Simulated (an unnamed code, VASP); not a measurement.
SnSe in VASP and in the unnamed code

```xyz
2
Lattice="0.0000 3.1636 3.1636 3.1636 0.0000 3.1636 3.1636 3.1636 0.0000" Properties=species:S:1:pos:R:3 pbc="T T T"
Sn    0.0000    0.0000    0.0000
Se    4.7455    4.7455    4.7455
```

Change from the starting cell: species swapped into the CdTe type (F-43m, No. 216).

Alike in both runs: task relaxation of cell and atoms; functional PBE; k mesh 6 × 6 × 6; occupations gaussian, width 0.1 eV; no spin polarisation.

|  | VASP | unnamed code |
| --- | --- | --- |
| version | VASP 6.6.1 | unnamed code |
| potentials or method | VASP PAW PBE potentials, release 64 (Sn_d, Se), cutoff 600 eV | scalar-relativistic, plane waves, PAW |
| valence electrons in the cell | 20 | 30 |

The unnamed code gave:

- gap on the k mesh at the Fermi level, each at its own relaxed structure (eV): 0.21
- relaxed volume (Å³/atom): 38.92
- relaxed cell length with the largest relative difference (Å): 4.793

Problem. Estimate VASP's values.

Solution. gap on the k mesh at the Fermi level, each at its own relaxed structure (eV): 0.21; relaxed volume (Å³/atom): 38.87; relaxed cell length with the largest relative difference (Å): 4.791.

VASP's potentials hold 20 valence electrons a cell and the unnamed code's 30, so a difference there can come from the potentials and not from the codes.

Noted on VASP's run: the volume moved by over 15 %.

Run times:

- unnamed code: 10 s of wall time on 1 thread of an Intel Xeon 6975P-C (Granite Rapids), started by `dft run input.yaml --threads 1 --pin off --max-ram 2560MiB --backend cpu --events-out ev --progress --plain --runs-dir out`.

Each run was timed once on a host shared with other jobs, which can slow it. The unnamed code's time covers its whole relaxation, of 5 steps. The unnamed code was a development build. These times show the scale of the cost.
